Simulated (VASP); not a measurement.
Runs of VASP 6.6.1 on SiRu. The structure is that of space group Pm-3m (No. 221), or close to it. The cells are those of the table. 

```tsv
task	level	potentials or basis	spin	U	cell	k mesh	cutoff (eV)	k mesh for the DOS	occupations for the DOS	gap on the mesh (eV)	pressure (GPa)
single point	PBE	VASP PAW PBE potentials, release 64 (Ru_pv, Si)	off	-	a = 2.937 Å, 2 atoms	9 × 9 × 9	500	-	-	none	0.0
single point	PBEsol	VASP PAW PBE potentials, release 64 (Ru_pv, Si)	off	-	a = 2.826 Å, 2 atoms	9 × 9 × 9	500	-	-	none	30.4
single point	r2SCAN	VASP PAW PBE potentials, release 64 (Ru_pv, Si)	off	-	a = 2.935 Å, 2 atoms	9 × 9 × 9	550	-	-	none	-4.9
single point	LDA	VASP PAW LDA potentials, release 64 (Ru_pv, Si)	off	-	a = 2.877 Å, 2 atoms	9 × 9 × 9	500	-	-	none	(a)
single point	PBE	VASP PAW PBE potentials, release 64 (Ru_pv, Si)	non-collinear, zero start, SOC	-	a = 2.941 Å, 2 atoms	7 × 7 × 7	500	-	-	-	0.0
single point	LDA	VASP PAW LDA potentials, release 64 (Ru_pv, Si)	off	-	a = 2.897 Å, 2 atoms	9 × 9 × 9	500	-	-	none	0.2
```

Alike in all rows: smearing fermi-dirac 0.05 eV.

Question: Fill in the values left out.

Answer: (a) 6.5.

Caveats: the PAW data sets were made with another functional, which shifts forces and pressure a little (some runs).

A k mesh can miss the band edges, and rows without SOC leave out spin-orbit coupling on Ru.

A gap of «none» marks levels without a gap at the run's occupations.

Wall times with 2 atoms in the input: PBEsol single point, 6 s; LDA single point (2 runs), 14 to 18 s each; PBE single point, 22 s; PBE single point with spin-orbit coupling, 29 s; r2SCAN single point, 70 s. They ran on one MPI rank of various AMD EPYC and Intel Xeon processors. Launch command of the longest: `mpirun -np 1 vasp_std > vasp.out`. Each time covers all that its run computed. The hosts were shared with other jobs.
